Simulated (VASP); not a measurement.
Runs of VASP 6.6.1 on Ga2AsP. The structure is that of space group P-4m2 (No. 115), or close to it. The cells are those of the table. 

```tsv
level	cell	gap on the mesh (eV)	pressure (GPa)	largest force (eV/Å)
PBE	a = 3.979, b = 3.979, c = 11.232 Å, 8 atoms	0.81	0.1	0.01
PBE	a = 4.018, b = 4.018, c = 11.343 Å, 8 atoms	(a)	-1.8	-
r2SCAN	a = 3.852, b = 3.852, c = 10.877 Å, 8 atoms	1.57	(b)	0.04
r2SCAN	a = 3.932, b = 3.932, c = 11.104 Å, 8 atoms	1.57	0.0	0.01
r2SCAN	a = 3.892, b = 3.892, c = 10.992 Å, 8 atoms	1.61	2.7	0.02
```

Alike in all rows: task single point; potentials or basis VASP PAW PBE potentials, release 64 (P, Ga_d, As); no spin polarisation; k mesh 6 × 6 × 2; cutoff (eV) 520; smearing gaussian 0.01 eV.

**Question.** Fill in the values left out.

**Answer.** (a) 0.58; (b) 5.8.

Caveats: the PAW data sets were made with another functional, which shifts forces and pressure a little (at least some runs); the cell stands under pressure (at least some runs).

A k mesh can miss the band edges, and the runs leave out spin-orbit coupling on As, Ga.

Wall-clock times with 8 atoms in the input: PBE single point (2 runs), 1.7 to 1.8 min each; r2SCAN single point (3 runs), 5.3 to 5.7 min each. They ran on one MPI rank of Intel Xeon 6975P-C (Granite Rapids). Launch command: `mpirun -np 1 vasp_std > vasp.out`. This isn't a like-for-like benchmark. The hosts were shared, so the times are rough.
